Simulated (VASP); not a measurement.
Wanted: the native input for a VASP 6.6.1 run.

- Task: single point
- Functional: r2SCAN
- Potentials or basis: VASP PAW PBE potentials, release 64 (Ge_d, V_sv)
- Cutoff: 550 eV
- k mesh: 7 × 7 × 7
- Occupations: fermi-dirac, width 0.1 eV
- Spin: no spin polarisation
- Dipole correction: no
- Further INCAR settings: ALGO = Normal; EDIFF = 1e-06; NBANDS = 65

Crystal: VGe3.

```xyz
8
Lattice="4.8118 0.0000 0.0000 0.0000 4.8118 0.0000 0.0000 0.0000 4.8118" Properties=species:S:1:pos:R:3 pbc="T T T"
Ge    1.2029    0.0000    2.4059
Ge    2.4059    3.6088    0.0000
Ge    3.6088    0.0000    2.4059
Ge    2.4059    1.2029    0.0000
Ge    0.0000    2.4059    3.6088
Ge    0.0000    2.4059    1.2029
V     0.0000    0.0000    0.0000
V     2.4059    2.4059    2.4059
```

These files were run (other wordings do the same):

POSCAR

```
VGe3
1.0
    4.8117550000      0.0000000000      0.0000000000
    0.0000000000      4.8117550000      0.0000000000
    0.0000000000      0.0000000000      4.8117550000
Ge V
6 2
Direct
    0.2500000000      0.0000000000      0.5000000000
    0.5000000000      0.7500000000      0.0000000000
    0.7500000000      0.0000000000      0.5000000000
    0.5000000000      0.2500000000      0.0000000000
    0.0000000000      0.5000000000      0.7500000000
    0.0000000000      0.5000000000      0.2500000000
    0.0000000000      0.0000000000      0.0000000000
    0.5000000000      0.5000000000      0.5000000000
```

INCAR.step1

```
SYSTEM = VGe3
  ALGO = Normal
  EDIFF = 1E-5
  ENCUT = 550
  GGA = PE
  GGA_COMPAT = .FALSE.
  ISMEAR = -1
  LASPH = .TRUE.
  LCHARG = .FALSE.
  LREAL = .FALSE.
  LWAVE = .TRUE.
  NBANDS = 65
  NELM = 120
  PREC = Accurate
  SIGMA = 0.1
```

INCAR.step2

```
SYSTEM = VGe3
  ALGO = Normal
  EDIFF = 1E-6
  ENCUT = 550
  GGA_COMPAT = .FALSE.
  ISIF = 2
  ISMEAR = -1
  ISTART = 1
  LASPH = .TRUE.
  LCHARG = .FALSE.
  LMIXTAU = .TRUE.
  LREAL = .FALSE.
  LWAVE = .FALSE.
  METAGGA = R2SCAN
  NBANDS = 65
  NELM = 120
  PREC = Accurate
  SIGMA = 0.1
```

KPOINTS

```
k-points
0
G
  7 7 7
  0 0 0
```

Potentials or basis: VASP PAW PBE potentials, release 64 (Ge_d, V_sv).

Command:

```sh
$ cat potpaw_PBE.64/Ge_d/POTCAR potpaw_PBE.64/V_sv/POTCAR > POTCAR
$ cp INCAR.step1 INCAR
$ mpirun -np 1 vasp_std > vasp.out
$ cp INCAR.step2 INCAR
$ mpirun -np 1 vasp_std > vasp.out
```

It gave:

```
Pressure               : 18.1 GPa
Band gap on the k mesh : zero (bands 55 and 56 overlap by 0.54 eV)
```

Caveat: the cell stands under pressure; the PAW data sets were made with another functional, which shifts forces and pressure a little.

Run time: 16 min on 1 thread of Oxide Virtual Turin-like Processor, with other jobs on the host, peak memory 0.29 GiB.
